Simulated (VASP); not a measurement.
# Ni (Fm-3m) in VASP: single point with PBE

Aim: the single point of Ni with PBE.

Program: VASP 6.6.1. These are calculated values, not measurements. Logs are shortened: lines on timing, memory, paths and dates and some standing lists are left out, and cuts for length are marked.

### 1 The cell of the first run

It takes space group Fm-3m (No. 225, cubic). The conventional cell has a = 3.519 Å, b = 3.519 Å, c = 3.519 Å, α = 90.00°, β = 90.00°, γ = 90.00°. Ni (site symmetry m-3m) has 12 Ni at 2.49 Å within 3.3 Å.

### 2 Single point, PBE, collinear spin, ferromagnetic start

Input file POSCAR:

```
Ni
1.0
    0.0000000000      1.7593096198      1.7593096198
    1.7593096198      0.0000000000      1.7593096198
    1.7593096198      1.7593096198      0.0000000000
Ni
1
Direct
    0.0000000000      0.0000000000      0.0000000000
```

Input file INCAR.step1:

```
ALGO = Fast
EDIFF = 1E-6
ENCUT = 520
GGA = PE
ISIF = 2
ISMEAR = 0
ISPIN = 2
LASPH = True
LCHARG = True
LMAXMIX = 4
LREAL = False
LWAVE = False
MAGMOM = 0.76
NBANDS = 15
NELM = 150
PREC = Accurate
SIGMA = 0.05
```

Input file KPOINTS.step1:

```
k-points
0
Gamma
  22 22 22
```

Input file INCAR.step2:

```
ALGO = Fast
EDIFF = 1E-6
ENCUT = 520
GGA = PE
ICHARG = 11
ISIF = 2
ISMEAR = -5
ISPIN = 2
LASPH = True
LCHARG = False
LMAXMIX = 4
LORBIT = 10
LREAL = False
LWAVE = False
MAGMOM = 0.76
NBANDS = 15
NEDOS = 1001
NELM = 150
PREC = Accurate
SIGMA = 0.05
```

Input file KPOINTS.step2:

```
k-points
0
Gamma
  33 33 33
```

Potentials or basis: VASP PAW PBE potentials, release 64 (Ni).

Command:

```bash
cat potpaw_PBE.64/Ni/POTCAR > POTCAR
cp INCAR.step1 INCAR
cp KPOINTS.step1 KPOINTS
mpirun -np 1 vasp_std > vasp.out
cp INCAR.step2 INCAR
cp KPOINTS.step2 KPOINTS
mpirun -np 1 vasp_std > vasp.out
```

OUTCAR:

```text
EDIFF = 1E-6
   ENCUT = 520
   GGA = PE
   ICHARG = 11
   ISIF = 2
   ISMEAR = -5
   ISPIN = 2
   LASPH = True
   LORBIT = 10
   LREAL = False
   NELM = 150
   PREC = Accurate

 ion  position               nearest neighbor table
   1  0.000  0.000  0.000-

  LATTYP: Found a face centered cubic cell.
 ALAT       =     3.5186192396

  Lattice vectors:

 A1 = (   0.0000000000,   1.7593096198,   1.7593096198)
 A2 = (   1.7593096198,   0.0000000000,   1.7593096198)
 A3 = (   1.7593096198,   1.7593096198,   0.0000000000)

Analysis of symmetry for initial positions (statically):
=====================================================================
 Subroutine PRICEL returns:
 Original cell was already a primitive cell.

 Routine SETGRP: Setting up the symmetry group for a
 face centered cubic supercell.

 Subroutine GETGRP returns: Found 48 space group operations
 (whereof 48 operations were pure point group operations)
 out of a pool of 48 trial point group operations.

The static configuration has the point symmetry O_h .

Analysis of symmetry for dynamics (positions and initial velocities):
=====================================================================
 Subroutine PRICEL returns:
 Original cell was already a primitive cell.

 Routine SETGRP: Setting up the symmetry group for a
 face centered cubic supercell.

 Subroutine GETGRP returns: Found 48 space group operations
 (whereof 48 operations were pure point group operations)
 out of a pool of 48 trial point group operations.

The dynamic configuration has the point symmetry O_h .

Analysis of structural, dynamic, and magnetic symmetry:
=====================================================================
 Subroutine PRICEL returns:
 Original cell was already a primitive cell.

 Routine SETGRP: Setting up the symmetry group for a
 face centered cubic supercell.

 Subroutine GETGRP returns: Found 48 space group operations
 (whereof 48 operations were pure point group operations)
 out of a pool of 48 trial point group operations.

The overall configuration has the point symmetry O_h .

 Subroutine INISYM returns: Found 48 space group operations
 (whereof 48 operations are pure point group operations),
 and found     1 'primitive' translations

----------------------------------------------------------------------------------------

                                     Primitive cell

  volume of cell :      10.8907

  direct lattice vectors                    reciprocal lattice vectors
     0.000000000  1.759309620  1.759309620    -0.284202391  0.284202391  0.284202391
     1.759309620  0.000000000  1.759309620     0.284202391 -0.284202391  0.284202391
     1.759309620  1.759309620  0.000000000     0.284202391  0.284202391 -0.284202391

  length of vectors
     2.488039525  2.488039525  2.488039525     0.492252980  0.492252980  0.492252980

  position of ions in fractional coordinates (direct lattice)
     0.000000000  0.000000000  0.000000000

  ion indices of the primitive-cell ions
   primitive index   ion index
                 1           1

----------------------------------------------------------------------------------------

 KPOINTS: k-points

Automatic generation of k-mesh.
 Grid dimensions read from file:
 generate k-points for:   33   33   33

 Generating k-lattice:

  Cartesian coordinates                     Fractional coordinates (reciprocal lattice)
    -0.008612194  0.008612194  0.008612194     0.030303030  0.000000000  0.000000000
     0.008612194 -0.008612194  0.008612194     0.000000000  0.030303030  0.000000000
     0.008612194  0.008612194 -0.008612194     0.000000000  0.000000000  0.030303030

  Length of vectors
     0.014916757  0.014916757  0.014916757

  Shift w.r.t. Gamma in fractional coordinates (k-lattice)
     0.000000000  0.000000000  0.000000000

 TETIRR: Found   4777 inequivalent tetrahedra from   215622

 Subroutine IBZKPT returns following result:
 ===========================================

 Found    969 irreducible k-points:

 Following reciprocal coordinates:
            Coordinates               Weight
  0.000000  0.000000  0.000000      1.000000
  0.030303  0.000000  0.000000      8.000000
  0.060606  0.000000  0.000000      8.000000
  0.090909  0.000000  0.000000      8.000000
  0.121212  0.000000  0.000000      8.000000
  0.151515  0.000000  0.000000      8.000000
[... 16 lines left out ...]
  0.181818  0.030303  0.000000     24.000000
  0.212121  0.030303  0.000000     24.000000
 [... further k-points ...]
   k-points           NKPTS =    969   k-points in BZ     NKDIM =    969   number of bands    NBANDS=     15
   number of dos      NEDOS =   1001   number of ions     NIONS =      1
   total plane-waves  NPLWV =   8000
   dimension x,y,z NGX =    20 NGY =   20 NGZ =   20
   dimension x,y,z NGXF=    40 NGYF=   40 NGZF=   40
   ions per type =               1
   NGX,Y,Z   is equivalent  to a cutoff of  13.36, 13.36, 13.36 a.u.
   NGXF,Y,Z  is equivalent  to a cutoff of  26.73, 26.73, 26.73 a.u.
 SYSTEM =  unknown system
   PREC   = accura    normal or accurate (medium, high low for compatibility)
   ISTART =      0    job   : 0-new  1-cont  2-samecut
   ICHARG =     11    charge: 1-file 2-atom 10-const
   ISPIN  =      2    spin polarized calculation?
   LNONCOLLINEAR =      F non collinear calculations
   LSORBIT =      F    spin-orbit coupling
   LASPH  =      T    aspherical Exc in radial PAW
   ENCUT  =  520.0 eV  38.22 Ry    6.18 a.u.   4.63  4.63  4.63*2*pi/ulx,y,z
   NELM   =    150;   NELMIN=  2; NELMDL=  0     # of ELM steps
   EDIFF  = 0.1E-05   stopping-criterion for ELM
   LREAL  =      F    real-space projection
   EDIFFG = 0.1E-04   stopping-criterion for IOM
   NSW    =      0    number of steps for IOM
   IBRION =     -1    ionic relax: 0-MD 1-quasi-New 2-CG
   NFREE  =      0    steps in history (QN), initial steepest desc. (CG)
   ISIF   =      2    stress and relaxation
   ISYM   =      2    0-nonsym 1-usesym 2-fastsym
   POTIM  = 0.5000    time-step for ionic-motion
   TEBEG  =    0.0;   TEEND  =   0.0 temperature during run
   PSTRESS=    0.0 pullay stress
   NELECT =      10.0000    total number of electrons
   NUPDOWN=      -1.0000    fix difference up-down
   EMIN   =  10.00;   EMAX   =-10.00  energy-range for DOS
   EFERMI =   0.00;   METHOD = LEGACY
   ISMEAR =    -5;   SIGMA  =   0.05  broadening in eV -4-tet -1-fermi 0-gaus
   EFERMI_NEDOS =   21; number of points for ismear=-14 and -15
   IALGO  =     68    algorithm
   IMIX   =      4    mixing-type and parameters
     AMIX     =   0.40;   BMIX     =  1.00
     AMIX_MAG =   1.60;   BMIX_MAG =  1.00
  volume/ion in A,a.u.               =      10.89        73.49
  Fermi-wavevector in a.u.,A,eV,Ry     =   1.591192  3.006917 34.448477  2.531892
  Thomas-Fermi vector in A             =   2.689770
   LORBIT       =     10    0 simple, 1 ext, 2 COOP (PROOUT), +10 PAW based schemes
   GGA     = PE    functional components
   LHFCALC =     F    Hartree Fock is set to
   AEXX    =    0.0000 exact exchange contribution
   IVDW    =     0    specifies the selected vdW correction
   LEPSILON=     F    determine dielectric tensor
   LRPA    =     F    only Hartree local field effects (RPA)
 spin polarized calculation
 RMM-DIIS sequential band-by-band and
 Fermi weights with tetrahedron method with Bloechl corrections
  energy-cutoff  :      520.00
  volume of cell :       10.89
 maximum number of plane-waves:       306

 number of electron      10.0000009 magnetization       0.6453166

 Free energy of the ion-electron system (eV)
  ---------------------------------------------------
  ext. energy  EPLUGINS =         0.00000000
  ---------------------------------------------------
  free energy    TOTEN  =        -5.47022515 eV

  energy without entropy =       -5.47022515  energy(sigma->0) =       -5.47022515

 E-fermi :   9.3772     XC(G=0): -13.2501

 val. band max:        9.3993137484   @ k =   0.3939   0.0909   0.0000
 cond. band min:       9.2968841303   @ k =   0.3636   0.3636   0.0000
 fundamental gap:     -0.1024296181
 Fermi energy:         9.3771996386

 spin component 1

 k-point     1 :       0.0000    0.0000    0.0000
  band No.  band energies     occupation
      1       0.3579      1.00000
      2       6.9141      1.00000
      3       6.9141      1.00000
      4       6.9141      1.00000
      5       8.0951      1.00000
      6       8.0951      1.00000
      7      33.0776      0.00000
      8      36.9298      0.00000
      9      36.9298      0.00000
     10      36.9298      0.00000
     11      39.8608      0.00000
     12      39.8608      0.00000
     13      39.8608      0.00000
     14      42.8333      0.00000
     15      49.1148      0.00000
[... 397 lines left out ...]
 k-point    24 :       0.2121    0.0303    0.0000
  band No.  band energies     occupation
      1       1.9043      1.00000
      2       6.6122      1.00000
      3       7.1410      1.00000
      4       7.1451      1.00000
      5       8.0063      1.00000
      6       8.1406      1.00000
      7      26.2222      0.00000
      8      33.2804      0.00000
      9      34.1320      0.00000
     10      36.4588      0.00000
     11      39.6538      0.00000
     12      42.0989      0.00000
     13      42.1022      0.00000
     14      44.5207      0.00000
     15      46.6897      0.00000

 [... further k-points ...]

 spin component 2

 k-point     1 :       0.0000    0.0000    0.0000
  band No.  band energies     occupation
      1       0.3251      1.00000
      2       7.6913      1.00000
      3       7.6913      1.00000
      4       7.6913      1.00000
      5       8.6940      1.00000
      6       8.6940      1.00000
      7      32.9146      0.00000
      8      36.9125      0.00000
      9      36.9125      0.00000
     10      36.9125      0.00000
     11      39.9679      0.00000
     12      39.9679      0.00000
     13      39.9679      0.00000
     14      42.7117      0.00000
     15      49.3205      0.00000
[... 397 lines left out ...]
 k-point    24 :       0.2121    0.0303    0.0000
  band No.  band energies     occupation
      1       1.8821      1.00000
      2       7.3279      1.00000
      3       7.8892      1.00000
      4       7.8952      1.00000
      5       8.6365      1.00000
      6       8.7769      1.00000
      7      26.3323      0.00000
      8      33.1834      0.00000
      9      34.2168      0.00000
     10      36.5090      0.00000
     11      39.6426      0.00000
     12      42.0853      0.00000
     13      42.0856      0.00000
     14      44.6655      0.00000
     15      46.8446      0.00000

 [... further k-points ...]

------------------------ aborting loop because EDIFF is reached ----------------------------------------

  FORCE on cell =-STRESS in cart. coord.  units (eV):
  Direction    XX          YY          ZZ          XY          YZ          ZX
  --------------------------------------------------------------------------------------
  -------------------------------------------------------------------------------------
  Total        0.0440022      0.0440022      0.0440022     -0.0000000     -0.0000000      0.0000000
  in kB        6.4733370      6.4733370      6.4733370     -0.0000000     -0.0000000      0.0000000
  external PRESSURE =       6.4733370 kB  Pullay stress =       0.0000000 kB

 VOLUME and BASIS-vectors are now :
 -----------------------------------------------------------------------------
  energy-cutoff  :      520.00
  volume of cell :       10.89
      direct lattice vectors                 reciprocal lattice vectors
     0.000000000  1.759309620  1.759309620    -0.284202391  0.284202391  0.284202391
     1.759309620  0.000000000  1.759309620     0.284202391 -0.284202391  0.284202391
     1.759309620  1.759309620  0.000000000     0.284202391  0.284202391 -0.284202391

 POSITION                                       TOTAL-FORCE (eV/Angst)
 -----------------------------------------------------------------------------------
      0.00000      0.00000      0.00000         0.000000      0.000000     -0.000000
 -----------------------------------------------------------------------------------
    total drift:                                0.000000      0.000000     -0.000000

  FREE ENERGIE OF THE ION-ELECTRON SYSTEM (eV)
  ---------------------------------------------------
  free  energy   TOTEN  =        -5.4702251502 eV

  energy  without entropy=       -5.4702251502  energy(sigma->0) =       -5.47022515

 total charge

# of ion       s       p       d       tot
------------------------------------------
    1        0.497   0.497   8.314   9.308

 magnetization (x)

# of ion       s       p       d       tot
------------------------------------------
    1       -0.007  -0.025   0.676   0.644
```

Run time: 1.8 min. Hardware: 1 thread of Intel Xeon 6975P-C (Granite Rapids), shared host; peak memory 0.34 GiB.

Results:

```yaml
Net_moment: 0.65 μB per cell
Site_moments: Ni +0.64 μB
Valence_electrons_inside_the_program's_atomic_spheres: Ni 9.31
```
